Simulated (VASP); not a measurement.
A run of VASP 6.6.1 is set up as follows.

The input INCAR:

```
  ALGO = Normal
  EDIFF = 1E-6
  ENCUT = 500
  GGA = PE
  GGA_COMPAT = False
  ISIF = 2
  ISMEAR = 0
  LASPH = True
  LCHARG = True
  LELF = True
  LREAL = False
  LVHAR = True
  LWAVE = False
  NBANDS = 34
  NELM = 120
  PREC = Accurate
  SIGMA = 0.05
```

The input KPOINTS:

```
k-points
0
Gamma
  4 4 4
```

File POSCAR:

```
AsPPb3
1.0
    6.1733104573      0.0000000000      0.0000000000
    0.0000000000      6.1733104573      0.0000000000
    0.0000000000      0.0000000000      6.1733104573
As P Pb
1 1 3
Direct
    0.0000000000      0.0000000000      0.0000000000
    0.5000000000      0.5000000000      0.5000000000
    0.5000000000      0.5000000000      0.0000000000
    0.5000000000      0.0000000000      0.5000000000
    0.0000000000      0.5000000000      0.5000000000
```

Potentials or basis: VASP PAW PBE potentials, release 64 (As, P, Pb_d).

Command:

```console
$ cat potpaw_PBE.64/As/POTCAR potpaw_PBE.64/P/POTCAR potpaw_PBE.64/Pb_d/POTCAR > POTCAR
$ mpirun -np 1 vasp_std > vasp.out
```

(1) Estimate the band gap on the k mesh.

(2) Predict the pressure.

## Answers

(1) zero (bands 26 and 27 overlap by 0.10 eV).

(2) -5.9 GPa.

Caveat: the cell stands under tension; spin-orbit coupling is left out, which moves the levels of the heavy elements.

Time and hardware: the PBE single point behind this (5 atoms in its input) took 2.8 min of wall time on one MPI rank of Intel Xeon 8481C. The host was shared with other jobs.
